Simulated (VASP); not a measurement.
Here is a VASP 6.6.1 calculation.

Contents of INCAR:

```
PREC     = Accurate       # precision mode
ENCUT    = 400            # plane-wave cutoff, eV
EDIFF    = 1E-6           # SCF threshold, eV
ISMEAR   = 0              # smearing method
SIGMA    = 0.1            # smearing width, eV
LREAL    = F              # projectors in reciprocal space
LASPH    = T              # aspherical terms in the spheres
NELM     = 120            # most SCF steps
ALGO     = Normal         # electronic algorithm
ISIF     = 2              # what is computed and relaxed
LWAVE    = F              # write WAVECAR
LCHARG   = F              # write CHGCAR
LDIPOL   = T            
IDIPOL   = 3            
DIPOL    = 0.5 0.5 0.665
GGA      = PE             # functional
IVDW     = 12             # dispersion correction
NBANDS   = 14             # bands
GGA_COMPAT= F            
NELMDL   = -8
```

Contents of KPOINTS:

```
Automatic mesh
0
Gamma
  4 3 1
```

POSCAR

```
Cl
1.0
    5.6653313024      0.0000000000      0.0000000000
    0.0000000000      5.8038113753      0.0000000000
    0.0000000000      0.0000000000     23.8639561048
Cl
2
Direct
    0.0004347726      0.4983706881      0.6651513004
    0.5040039753      0.0005195589      0.6652486996
```

Potentials or basis: VASP PAW PBE potentials, release 64 (Cl).

Command:

```sh
$ cat potpaw_PBE.64/Cl/POTCAR > POTCAR
$ mpirun -np 1 vasp_std > vasp.out
```

Estimate the dispersion energy per atom.

-0.028 eV.

Predict the gap between the frontier levels.

zero (bands 7 and 8 overlap by 0.17 eV).

Forces in eV/Å, atoms in the order of the input:
```
Cl  -0.012 -0.008  0.000
Cl   0.012  0.008  0.000
```

Caveat: the k points lie up to 0.36 Å⁻¹ apart.

Cost: the PBE+D3(BJ) single point behind this (2 atoms in its input) took 79 s of wall time on one MPI rank of Intel Xeon (Emerald Rapids). The host was shared with other jobs, which can slow a run.
